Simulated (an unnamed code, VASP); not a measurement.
## Two plane-wave programs on Zn2S

```
Zn S
1.0
     3.66744    0.00000    0.00000
    -1.83372    3.17609    0.00000
     0.00000    0.00000    3.95986
Zn S
2 1
Direct
  0.33333 0.66667 0.50000
  0.66667 0.33333 0.50000
  0.00000 0.00000 0.00000
```

Alike in both runs: task relaxation of cell and atoms; functional PBE; k mesh 6 × 6 × 4; occupations gaussian, width 0.1 eV; no spin polarisation.

```csv
,VASP,unnamed code
version,VASP 6.6.1,unnamed code
potentials or method,"VASP PAW PBE potentials, release 64 (Zn, S), cutoff 600 eV","scalar-relativistic, plane waves, PAW"
valence electrons in the cell,30,30
```

VASP gave:

```
gap on the k mesh at the Fermi level, each at its own relaxed structure (eV) : none
relaxed volume (Å³/atom)                                                     : 18.59
relaxed cell length with the largest relative difference (Å)                 : 3.733
```

Task: What did the unnamed code give for the same quantities?

Result: gap on the k mesh at the Fermi level, each at its own relaxed structure (eV): none; relaxed volume (Å³/atom): 18.49; relaxed cell length with the largest relative difference (Å): 3.723.

A gap of «none» marks a metal or a gap that the smearing closes.

The k mesh is coarse, so the values compare programs but aren't converged. Noted on VASP's run: the volume moved by over 15 %.

Run times:

|  | VASP | unnamed code |
| --- | --- | --- |
| wall time | not given | 9.8 s |
| run on | 1 core | 1 thread |
| processor | Intel Xeon 6975P-C (Granite Rapids) | Arm Neoverse V2 |
| launch command | `mpirun -np 1 vasp_std > vasp.out` | `dft run input.yaml --threads 1 --pin off --max-ram 2560MiB --backend cpu --events-out ev --progress --plain --runs-dir out` |

Each time is that of a single run on a shared host, so it is rough. The unnamed code's time covers its whole relaxation, of 8 steps. The unnamed code was a development build.
